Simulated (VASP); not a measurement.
# PbF2 in VASP: further runs

The runs below take PbF2 through relaxation of the atoms, single point, with PBE.

Everything below comes from runs of VASP 6.6.1. Logs are shortened: lines on timing, memory, paths and dates and some standing lists are left out, and cuts for length are marked.

### 1 The cell of the first run

The cell holds a slab with vacuum, 9 atoms: a = 4.243 Å, b = 4.243 Å, c = 23.660 Å, α = 90.00°, β = 90.00°, γ = 120.00°.

### 2 Relaxation of the atoms, PBE

File INCAR:

```
PREC = Accurate
ENCUT = 520
EDIFF = 1E-7
ISMEAR = 0
SIGMA = 0.05
LREAL = False
LASPH = True
NELM = 120
ALGO = Normal
ISIF = 2
LWAVE = False
LCHARG = False
LDIPOL = True
IDIPOL = 3
DIPOL = 0.5 0.5 0.500
GGA = PE
IBRION = 2
NSW = 80
EDIFFG = -0.02
GGA_COMPAT = False
NELMIN = 4
NELMDL = -8
KPAR = 4
```

File KPOINTS:

```
regular mesh
0
Gamma
  9 9 1
```

File POSCAR:

```
PbF2
1.0
    4.2427419478      0.0000000000      0.0000000000
   -2.1213709739      3.6743223085      0.0000000000
    0.0000000000      0.0000000000     23.6604607353
F Pb
6 3
Direct
    0.0000000000      0.0000000000      0.3169845289
    0.3333333333      0.6666666667      0.3901907173
    0.6666666667      0.3333333333      0.4633969058
    0.0000000000      0.0000000000      0.5366030942
    0.3333333333      0.6666666667      0.6098092827
    0.6666666667      0.3333333333      0.6830154711
    0.6666666667      0.3333333333      0.3535876231
    0.3333333333      0.6666666667      0.5000000000
    0.0000000000      0.0000000000      0.6464123769
```

Potentials or basis: VASP PAW PBE potentials, release 64 (F, Pb_d).

Launch:

```console
$ cat potpaw_PBE.64/F/POTCAR potpaw_PBE.64/Pb_d/POTCAR > POTCAR
$ mpirun -np 4 vasp_std > vasp.out
```

OUTCAR:

```text
PREC = Accurate
   ENCUT = 520
   EDIFF = 1E-7
   ISMEAR = 0
   LREAL = False
   LASPH = True
   NELM = 120
   ISIF = 2
   GGA = PE
   IBRION = 2
   NSW = 80
   EDIFFG = -0.02
   NELMIN = 4
   NELMDL = -8

 ion  position               nearest neighbor table
   1  0.000  0.000  0.317-   7 2.60   7 2.60   7 2.60
   2  0.333  0.667  0.390-   7 2.60   7 2.60   7 2.60   8 2.60
   3  0.667  0.333  0.463-   8 2.60   8 2.60   8 2.60   7 2.60
   4  0.000  0.000  0.537-   8 2.60   8 2.60   8 2.60   9 2.60
   5  0.333  0.667  0.610-   9 2.60   9 2.60   9 2.60   8 2.60
   6  0.667  0.333  0.683-   9 2.60   9 2.60   9 2.60
   7  0.667  0.333  0.354-   1 2.60   2 2.60   2 2.60   1 2.60   1 2.60   2 2.60   3 2.60
   8  0.333  0.667  0.500-   4 2.60   3 2.60   3 2.60   4 2.60   4 2.60   3 2.60   2 2.60   5 2.60

   9  0.000  0.000  0.646-   6 2.60   5 2.60   6 2.60   5 2.60   6 2.60   5 2.60   4 2.60

  LATTYP: Found a hexagonal cell.
 ALAT       =     4.2427419478
 C/A-ratio  =     5.5766909764

  Lattice vectors:

 A1 = (   4.2427419478,   0.0000000000,   0.0000000000)
 A2 = (  -2.1213709739,   3.6743223085,   0.0000000000)
 A3 = (   0.0000000000,   0.0000000000,  23.6604607353)

Analysis of symmetry for initial positions (statically):
=====================================================================
 Subroutine PRICEL returns:
 Original cell was already a primitive cell.

 Routine SETGRP: Setting up the symmetry group for a
 hexagonal supercell.

 Subroutine GETGRP returns: Found 12 space group operations
 (whereof  6 operations were pure point group operations)
 out of a pool of 24 trial point group operations.

The static configuration has the point symmetry C_3v.
 The point group associated with its full space group is D_3d.

Analysis of symmetry for dynamics (positions and initial velocities):
=====================================================================
 Subroutine PRICEL returns:
 Original cell was already a primitive cell.

 Routine SETGRP: Setting up the symmetry group for a
 hexagonal supercell.

 Subroutine GETGRP returns: Found 12 space group operations
 (whereof  6 operations were pure point group operations)
 out of a pool of 24 trial point group operations.

The dynamic configuration has the point symmetry C_3v.
 The point group associated with its full space group is D_3d.

 Subroutine INISYM returns: Found 12 space group operations
 (whereof  6 operations are pure point group operations),
 and found     1 'primitive' translations

----------------------------------------------------------------------------------------

                                     Primitive cell

  volume of cell :     368.8477

  direct lattice vectors                    reciprocal lattice vectors
     4.242741948  0.000000000  0.000000000     0.235696635  0.136079516  0.000000000
    -2.121370974  3.674322308  0.000000000     0.000000000  0.272159031  0.000000000
     0.000000000  0.000000000 23.660460735     0.000000000  0.000000000  0.042264604

  length of vectors
     4.242741948  4.242741948 23.660460735     0.272159031  0.272159031  0.042264604

  position of ions in fractional coordinates (direct lattice)
     0.000000000  0.000000000  0.316984529
     0.333333333  0.666666667  0.390190717
     0.666666667  0.333333333  0.463396906
     0.000000000  0.000000000  0.536603094
     0.333333333  0.666666667  0.609809283
     0.666666667  0.333333333  0.683015471
     0.666666667  0.333333333  0.353587623
     0.333333333  0.666666667  0.500000000
     0.000000000  0.000000000  0.646412377

  ion indices of the primitive-cell ions
   primitive index   ion index
                 1           1
                 2           2
                 3           3
                 4           4
                 5           5
                 6           6
                 7           7
                 8           8
                 9           9
[... 24 lines left out ...]

 Found     12 irreducible k-points:

 Following reciprocal coordinates:
            Coordinates               Weight
  0.000000  0.000000  0.000000      1.000000
  0.111111 -0.000000  0.000000      6.000000
  0.222222 -0.000000  0.000000      6.000000
  0.333333 -0.000000  0.000000      6.000000
  0.444444 -0.000000  0.000000      6.000000
  0.111111  0.111111  0.000000      6.000000
  0.222222  0.111111  0.000000     12.000000
  0.333333  0.111111  0.000000     12.000000
  0.444444  0.111111  0.000000      6.000000
  0.222222  0.222222  0.000000      6.000000
  0.333333  0.222222  0.000000     12.000000
  0.333333  0.333333  0.000000      2.000000
   k-points           NKPTS =     12   k-points in BZ     NKDIM =     12   number of bands    NBANDS=     50
   number of dos      NEDOS =    301   number of ions     NIONS =      9
   total plane-waves  NPLWV = 184320
   dimension x,y,z NGX =    32 NGY =   32 NGZ =  180
   dimension x,y,z NGXF=    64 NGYF=   64 NGZF=  360
   ions per type =               6   3
   NGX,Y,Z   is equivalent  to a cutoff of  12.54, 12.54, 12.65 a.u.
   NGXF,Y,Z  is equivalent  to a cutoff of  25.08, 25.08, 25.29 a.u.
 SYSTEM =  unknown system
   PREC   = accura    normal or accurate (medium, high low for compatibility)
   ISTART =      0    job   : 0-new  1-cont  2-samecut
   ICHARG =      2    charge: 1-file 2-atom 10-const
   ISPIN  =      1    spin polarized calculation?
   LNONCOLLINEAR =      F non collinear calculations
   LSORBIT =      F    spin-orbit coupling
   LASPH  =      T    aspherical Exc in radial PAW
   ENCUT  =  520.0 eV  38.22 Ry    6.18 a.u.   7.89  7.89 43.99*2*pi/ulx,y,z
   NELM   =    120;   NELMIN=  4; NELMDL= -8     # of ELM steps
   EDIFF  = 0.1E-06   stopping-criterion for ELM
   LREAL  =      F    real-space projection
   EDIFFG = -.2E-01   stopping-criterion for IOM
   NSW    =     80    number of steps for IOM
   IBRION =      2    ionic relax: 0-MD 1-quasi-New 2-CG
   NFREE  =      1    steps in history (QN), initial steepest desc. (CG)
   ISIF   =      2    stress and relaxation
   ISYM   =      2    0-nonsym 1-usesym 2-fastsym
   POTIM  = 0.5000    time-step for ionic-motion
   TEBEG  =    0.0;   TEEND  =   0.0 temperature during run
   PSTRESS=    0.0 pullay stress
   NELECT =      84.0000    total number of electrons
   NUPDOWN=      -1.0000    fix difference up-down
   EMIN   =  10.00;   EMAX   =-10.00  energy-range for DOS
   EFERMI =   0.00;   METHOD = LEGACY
   ISMEAR =     0;   SIGMA  =   0.05  broadening in eV -4-tet -1-fermi 0-gaus
   EFERMI_NEDOS =   21; number of points for ismear=-14 and -15
   IALGO  =     38    algorithm
   IMIX   =      4    mixing-type and parameters
     AMIX     =   0.40;   BMIX     =  1.00
     AMIX_MAG =   1.60;   BMIX_MAG =  1.00
  volume/ion in A,a.u.               =      40.98       276.57
  Fermi-wavevector in a.u.,A,eV,Ry     =   0.999737  1.889228 13.598658  0.999473
  Thomas-Fermi vector in A             =   2.132047
   LORBIT       =      0    0 simple, 1 ext, 2 COOP (PROOUT), +10 PAW based schemes
   GGA     = PE    functional components
   LHFCALC =     F    Hartree Fock is set to
   AEXX    =    0.0000 exact exchange contribution
   IVDW    =     0    specifies the selected vdW correction
   LEPSILON=     F    determine dielectric tensor
   LRPA    =     F    only Hartree local field effects (RPA)
 conjugate gradient relaxation of ions
 non-spin polarized calculation
 Gauss-broadening in eV      SIGMA  =   0.05
  energy-cutoff  :      520.00
  volume of cell :      368.85
 maximum number of plane-waves:      9969
 NGX is ok and might be reduce to    32
   NGX = 15   NGY = 15   NGZ = 87

--------------------------------------- Ionic step        1  -------------------------------------------

 number of electron      83.9999993 magnetization

 Free energy of the ion-electron system (eV)
  ---------------------------------------------------
  ext. energy  EPLUGINS =         0.00000000
  ---------------------------------------------------
  free energy    TOTEN  =       -42.58627949 eV

  energy without entropy =      -42.58627949  energy(sigma->0) =      -42.58627949

------------------------ aborting loop because EDIFF is reached ----------------------------------------

  FORCE on cell =-STRESS in cart. coord.  units (eV):
  Direction    XX          YY          ZZ          XY          YZ          ZX
  --------------------------------------------------------------------------------------
  -------------------------------------------------------------------------------------
  Total       -2.7769891     -2.7769891     -1.6575716      0.0000000      0.0000000      0.0000000
  in kB      -12.0625103    -12.0625103     -7.2000552      0.0000000      0.0000000      0.0000000
  external PRESSURE =     -10.4416919 kB  Pullay stress =       0.0000000 kB
[... 110 lines left out ...]
  FREE ENERGIE OF THE ION-ELECTRON SYSTEM (eV)
  ---------------------------------------------------
  free  energy   TOTEN  =       -42.6201271501 eV

  energy  without entropy=      -42.6201271501  energy(sigma->0) =      -42.62012715

 dipolmoment           0.000000      0.000000     -0.000000 electrons x Angstroem

[... ionic steps 4 to 10 ...]

--------------------------------------- Ionic step       11  -------------------------------------------

 number of electron      83.9999985 magnetization

------------------------ aborting loop because EDIFF is reached ----------------------------------------
[... 81 lines left out ...]
--------------------------------------- Ionic step       13  -------------------------------------------

 number of electron      83.9999986 magnetization

 dipolmoment           0.000000      0.000000      0.000001 electrons x Angstroem

 Free energy of the ion-electron system (eV)
  ---------------------------------------------------
  ext. energy  EPLUGINS =         0.00000000
  ---------------------------------------------------
  free energy    TOTEN  =       -42.65332951 eV

  energy without entropy =      -42.65332951  energy(sigma->0) =      -42.65332951

 E-fermi :  -2.7760     XC(G=0):  -4.4656

 val. band max:       -3.0543298853   @ k =   0.3333   0.3333   0.0000
 cond. band min:       1.2104205845   @ k =   0.4444  -0.0000   0.0000
 fundamental gap:      4.2647504698
 Fermi energy:        -2.7760454720

 k-point     1 :       0.0000    0.0000    0.0000
  band No.  band energies     occupation
      1     -24.2449      2.00000
      2     -24.0246      2.00000
      3     -23.7406      2.00000
      4     -23.6881      2.00000
      5     -23.1308      2.00000
      6     -23.1277      2.00000
[... 625 lines left out ...]
     49       3.2576      0.00000
     50       3.3287      0.00000

------------------------ aborting loop because EDIFF is reached ----------------------------------------

 vacuum level on the upper side and lower side of the slab       (xc-potential included)        -0.008        -0.008

  FORCE on cell =-STRESS in cart. coord.  units (eV):
  Direction    XX          YY          ZZ          XY          YZ          ZX
  --------------------------------------------------------------------------------------
  -------------------------------------------------------------------------------------
  Total       -1.4777145     -1.4777145     -0.2644970      0.0000000      0.0000000      0.0000000
  in kB       -6.4188033     -6.4188033     -1.1489054      0.0000000      0.0000000      0.0000000
  external PRESSURE =      -4.6621706 kB  Pullay stress =       0.0000000 kB
[... 24 lines left out ...]
  FREE ENERGIE OF THE ION-ELECTRON SYSTEM (eV)
  ---------------------------------------------------
  free  energy   TOTEN  =       -42.6533295061 eV

  energy  without entropy=      -42.6533295061  energy(sigma->0) =      -42.65332951

 reached required accuracy - stopping structural energy minimisation

 vacuum level on the upper side and lower side of the slab         3.642         3.641
```

It took 26 min on 4 MPI ranks of Intel Xeon Platinum 8488C (Sapphire Rapids), shared host; peak memory 0.58 GiB.

Results:

```yaml
Free_energy: -42.6533 eV
Energy_gained_by_relaxing: 7.5 meV/atom
Ionic_steps: 13
Largest_force_after_relaxing: 0.005 eV/Å
Band_gap_on_the_k_mesh: 4.26 eV (least direct gap 4.36 eV)
```

Forces on the atoms (eV/Å):
```
F    0.000  0.000 -0.003
F    0.000  0.000 -0.003
F    0.000  0.000  0.005
F    0.000  0.000 -0.005
F    0.000  0.000  0.003
F    0.000  0.000  0.003
Pb   0.000  0.000  0.001
Pb   0.000  0.000  0.000
Pb   0.000  0.000 -0.001
```

The path:
| step | energy change (eV) | largest force (eV/Å) | pressure (GPa) |
| --- | --- | --- | --- |
| 1 | 0.0000 | 0.2852 | -1.04 |
| 2 | -0.0167 | 0.2295 | -1.05 |
| 3 | -0.0338 | 0.2055 | -1.08 |
| 4 | -0.0449 | 0.1524 | -1.03 |
| 5 | -0.0533 | 0.0962 | -0.90 |
| 6 | -0.0534 | 0.0715 | -0.92 |
| 7 | -0.0560 | 0.0655 | -0.88 |
| 8 | -0.0619 | 0.0588 | -0.74 |
| 9 | -0.0643 | 0.1053 | -0.47 |
| 10 | -0.0650 | 0.0794 | -0.56 |
| 11 | -0.0662 | 0.0661 | -0.44 |
| 12 | -0.0665 | 0.0492 | -0.48 |
| 13 | -0.0671 | 0.0045 | -0.47 |

Final structure:
```yaml
crystal:
  lattice:
    - [4.24274, 0.00000, 0.00000]
    - [-2.12137, 3.67432, 0.00000]
    - [0.00000, 0.00000, 23.66046]
  atoms:
    - { symbol: F, position: [0.00000, 0.00000, 0.32527] }
    - { symbol: F, position: [0.33333, 0.66667, 0.39347] }
    - { symbol: F, position: [0.66667, 0.33333, 0.46126] }
    - { symbol: F, position: [0.00000, 0.00000, 0.53874] }
    - { symbol: F, position: [0.33333, 0.66667, 0.60653] }
    - { symbol: F, position: [0.66667, 0.33333, 0.67473] }
    - { symbol: Pb, position: [0.66667, 0.33333, 0.35517] }
    - { symbol: Pb, position: [0.33333, 0.66667, 0.50000] }
    - { symbol: Pb, position: [0.00000, 0.00000, 0.64483] }
```

Caveat: spin-orbit coupling is left out, which moves the levels of the heavy elements.

### 3 Single point, PBE, non-collinear spin, zero start, spin-orbit coupling

File INCAR:

```
SYSTEM = PbF2
PREC     = Accurate       ! precision mode
ENCUT    = 520            ! plane-wave cutoff, eV
EDIFF    = 1E-6           ! SCF threshold, eV
ISMEAR   = 0              ! smearing method
SIGMA    = 0.05           ! smearing width, eV
LREAL    = .FALSE.        ! projectors in reciprocal space
LASPH    = .TRUE.         ! aspherical terms in the spheres
NELM     = 200            ! most SCF steps
ALGO     = Normal         ! electronic algorithm
ISIF     = 2              ! what is computed and relaxed
LWAVE    = .FALSE.        ! write WAVECAR
LCHARG   = .FALSE.        ! write CHGCAR
MAGMOM   = 0 0 0 0 0 0 0 0 0 0 0 0 0 0 0 0 0 0 0 0 0 0 0 0 0 0 0 ! initial moments
LORBIT   = 11             ! projections on sites
LSORBIT  = .TRUE.         ! spin-orbit coupling
GGA_COMPAT= .FALSE.      
LORBMOM  = .TRUE.       
LDIPOL   = .TRUE.       
IDIPOL   = 3            
DIPOL    = 0.5 0.5 0.500
GGA      = PE             ! functional
NBANDS   = 103            ! bands
NELMDL   = -8           
KPAR     = 4
```

File KPOINTS:

```
Automatic mesh
0
G
  9 9 1
  0 0 0
```

File POSCAR:

```
PbF2
1.0
    4.2427419478      0.0000000000      0.0000000000
   -2.1213709739      3.6743223085      0.0000000000
    0.0000000000      0.0000000000     23.6604607353
F Pb
6 3
Direct
    0.0000000000      0.0000000000      0.3255334829
    0.3333333333      0.6666666667      0.3934808429
    0.6666666667      0.3333333333      0.4611860948
    0.0000000000      0.0000000000      0.5388139135
    0.3333333333      0.6666666667      0.6065191559
    0.6666666667      0.3333333333      0.6744665014
    0.6666666667      0.3333333333      0.3553283577
    0.3333333333      0.6666666667      0.5000000083
    0.0000000000      0.0000000000      0.6446716427
```

Potentials or basis: VASP PAW PBE potentials, release 64 (F, Pb_d).

Launch:

```console
$ cat potpaw_PBE.64/F/POTCAR potpaw_PBE.64/Pb_d/POTCAR > POTCAR
$ mpirun -np 4 vasp_ncl > vasp.out
```

Run time: 7.5 min. Hardware: 4 MPI ranks of Intel Xeon Platinum 8488C (Sapphire Rapids), shared host; peak memory 1.5 GiB.

Results (log left out):

```
Free energy                                           : -43.4855 eV
Largest force                                         : 0.022 eV/Å
Net moment                                            : 0.00 μB per cell
Valence electrons inside the program's atomic spheres : F 6.05, 6.06 (each value once); Pb 11.69, 11.70 (each value once)
```

Forces in eV/Å, atoms in the order of the input:
```
F    0.000  0.000  0.004
F    0.000  0.000  0.019
F    0.000  0.000  0.014
F    0.000  0.000 -0.014
F    0.000  0.000 -0.019
F    0.000  0.000 -0.004
Pb   0.000  0.000 -0.022
Pb   0.000  0.000  0.000
Pb   0.000  0.000  0.022
```

Moments on the atoms (μB; x, y, z):
```
F   0.00 0.00 0.00
F   0.00 0.00 0.00
F   0.00 0.00 0.00
F   0.00 0.00 0.00
F   0.00 0.00 0.00
F   0.00 0.00 0.00
Pb  0.00 0.00 0.00
Pb  0.00 0.00 0.00
Pb  0.00 0.00 0.00
```
